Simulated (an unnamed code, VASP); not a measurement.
LiH4BrO2 in VASP and in the unnamed code

The input INCAR:

```
SYSTEM = LiH4BrO2
PREC     = Accurate       ! precision mode
ENCUT    = 520            ! plane-wave cutoff, eV
EDIFF    = 1E-8           ! SCF threshold, eV
ISMEAR   = -1             ! smearing method
SIGMA    = 0.02           ! smearing width, eV
LREAL    = Auto         
LASPH    = .True.         ! aspherical terms in the spheres
NELM     = 80             ! most SCF steps
ALGO     = Normal         ! electronic algorithm
ISIF     = 2              ! what is computed and relaxed
LWAVE    = .False.        ! write WAVECAR
LCHARG   = .False.        ! write CHGCAR
GGA      = PE             ! functional
LEFG     = .True.       
NBANDS   = 40             ! bands
```

The input KPOINTS:

```
regular mesh
0
Gamma
  5 4 4
  0 0 0
```

The input POSCAR:

```
LiH4BrO2
1.0
    5.3698461562      0.0000000000      0.0000000000
    2.6807995193      5.9007619470      0.0000000000
    0.8983380486      2.7510621240      5.8093547056
Li H Br O
2 8 2 4
Direct
    0.3064018713      0.3853483894      0.4803294589
    0.6935981287      0.6146516106      0.5196705411
    1.0312238502      0.8617992848      0.2778502226
   -0.0312238502      0.1382007152      0.7221497774
    0.7965058181      0.3466190687      0.2816488497
    0.2034941819      0.6533809313      0.7183511503
    0.5848582313      0.6153231198      0.1314196163
    0.4151417687      0.3846768802      0.8685803837
    0.9265350745      0.7656335212      0.1342911759
    0.0734649255      0.2343664788      0.8657088241
    0.2492718304      0.1235761328      0.2284765723
    0.7507281696      0.8764238672      0.7715234277
    0.9842710272      0.7213065247      0.2938519734
    0.0157289728      0.2786934753      0.7061480266
    0.6168213517      0.4780276124      0.2900084671
    0.3831786483      0.5219723876      0.7099915329
```

Input for the unnamed code:

```yaml
crystal:
  lattice:
    - [5.3698461562, 0.0, 0.0]
    - [2.6807995193, 5.900761947, 0.0]
    - [0.8983380486, 2.751062124, 5.8093547056]
  atoms:
    - { symbol: Li, position: [0.3064018713, 0.3853483894, 0.4803294589] }
    - { symbol: Li, position: [0.6935981287, 0.6146516106, 0.5196705411] }
    - { symbol: H, position: [1.0312238502, 0.8617992848, 0.2778502226] }
    - { symbol: H, position: [-0.0312238502, 0.1382007152, 0.7221497774] }
    - { symbol: H, position: [0.7965058181, 0.3466190687, 0.2816488497] }
    - { symbol: H, position: [0.2034941819, 0.6533809313, 0.7183511503] }
    - { symbol: H, position: [0.5848582313, 0.6153231198, 0.1314196163] }
    - { symbol: H, position: [0.4151417687, 0.3846768802, 0.8685803837] }
    - { symbol: H, position: [0.9265350745, 0.7656335212, 0.1342911759] }
    - { symbol: H, position: [0.0734649255, 0.2343664788, 0.8657088241] }
    - { symbol: Br, position: [0.2492718304, 0.1235761328, 0.2284765723] }
    - { symbol: Br, position: [0.7507281696, 0.8764238672, 0.7715234277] }
    - { symbol: O, position: [0.9842710272, 0.7213065247, 0.2938519734] }
    - { symbol: O, position: [0.0157289728, 0.2786934753, 0.7061480266] }
    - { symbol: O, position: [0.6168213517, 0.4780276124, 0.2900084671] }
    - { symbol: O, position: [0.3831786483, 0.5219723876, 0.7099915329] }
kpoints:
  mp_grid: { grid: [5, 4, 4] }
scf:
  occupations: { method: fermi_dirac, width: 0.02 }
hamiltonian:
  xc: pbe
  pseudopotentials: { kind: paw }
output:
  forces: true
  stress: true
  populations: true
  efg:
    quadrupole_moments_barn: { Li: -0.0401, H: 0.00285783, Br: 0.2579, O: -0.02558 }
    contact_densities: true
  write_density: true
  write_potential: true
  elf: true
  volumetric_format: npy
```

Change from the starting cell: volume scaled by 1.04.

Alike in both runs: task electric field gradients; functional PBE; k mesh 5 × 4 × 4; occupations fermi-dirac, width 0.02 eV; no spin polarisation.

```csv
,VASP,unnamed code
version,VASP 6.6.1,unnamed code
potentials or method,"VASP PAW PBE potentials, release 64 (Li_sv, H, Br, O)","plane-wave PAW, scalar-relativistic"
plane-wave cutoff (eV),520,420
valence electrons in the cell,52,52
```

|  | VASP | unnamed code | unnamed code less VASP |
| --- | --- | --- | --- |
| gap on the k mesh at the Fermi level (eV) | 4.36 | 4.36 | +0.001 |
| rms of the force components (eV/Å) | 0.234 | 0.267 | +0.0337 |
| size of Vzz on the site where it differs most (V/Å²) | 140.9 | 142.0 | +1.14 |

Atom by atom the forces differ by 0.037 eV/Å (rms over components). With one functional, cell and mesh, what is left measures potentials, basis and numerics.

Noted on VASP's run: the cutoff is under 1.25 times that of the potentials, so the pressure is a little rough.

How long it took:

- unnamed code: 41 s of wall time on 1 thread of an Arm Neoverse N1, started by `dft run input.yaml --threads 1 --pin off --max-ram 2560MiB --backend cpu --events-out ev --progress --plain --runs-dir out`.

Each time is that of a single run on a shared host, so it is rough. A run may also have computed things that aren't shown. The unnamed code was a development build.
